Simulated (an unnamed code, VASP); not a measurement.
One calculation of SnTe2, two programs

```xyz
3
Lattice="2.0883 1.2057 6.2910 -2.0883 1.2057 6.2910 0.0000 -2.4114 6.2910" Properties=species:S:1:pos:R:3 pbc="T T T"
Sn    0.0000    0.0000    0.0000
Te    0.0000    0.0000    4.5553
Te    0.0000    0.0000   14.3176
```

Alike in both runs: task single point; functional HSE06; k mesh 4 × 4 × 4; occupations fermi-dirac, width 0.02 eV; no spin polarisation.

|  | VASP | unnamed code |
| --- | --- | --- |
| version | VASP 6.6.1 | unnamed code |
| potentials or method | VASP PAW PBE potentials, release 64 (Sn_d, Te) | plane waves |
| plane-wave cutoff (eV) | 520 | 420 |
| valence electrons in the cell | 26 | 46 |

|  | VASP | unnamed code | unnamed code less VASP |
| --- | --- | --- | --- |
| pressure (GPa) | -0.3 | 0.0 | +0.26 |
| traceless stress, the component that is largest in VASP (GPa) | -1.24 | -1.22 | +0.015 |
| rms of the force components (eV/Å) | 0.086 | 0.083 | -0.0034 |

Atom by atom the forces differ by 0.003 eV/Å (rms over components). VASP's potentials hold 26 valence electrons a cell and the unnamed code's 46, so a difference there can come from the potentials and not from the codes. The unnamed code's warnings: filled band counts differ across k points, stress exchange threshold loose, stress scf threshold loose.

The k mesh is coarse, so the values compare programs but aren't converged. Spin-orbit coupling is off throughout.

Cost of the runs:

|  | VASP | unnamed code |
| --- | --- | --- |
| wall time | not given | 23 s |
| run on | 1 core | 4 threads |
| processor | AMD EPYC 7R13 (Zen 3) | not recorded |
| launch command | `mpirun -np 1 vasp_std > vasp.out` | `dft run input.yaml --threads 4 --pin off --max-ram 3686MiB --backend cpu --events-out ev --progress --plain --runs-dir out` |

Each time is that of a single run on a host shared with other jobs, which can slow it. A time includes anything else that the run computed. The unnamed code was a development build. These times show the scale of the cost.
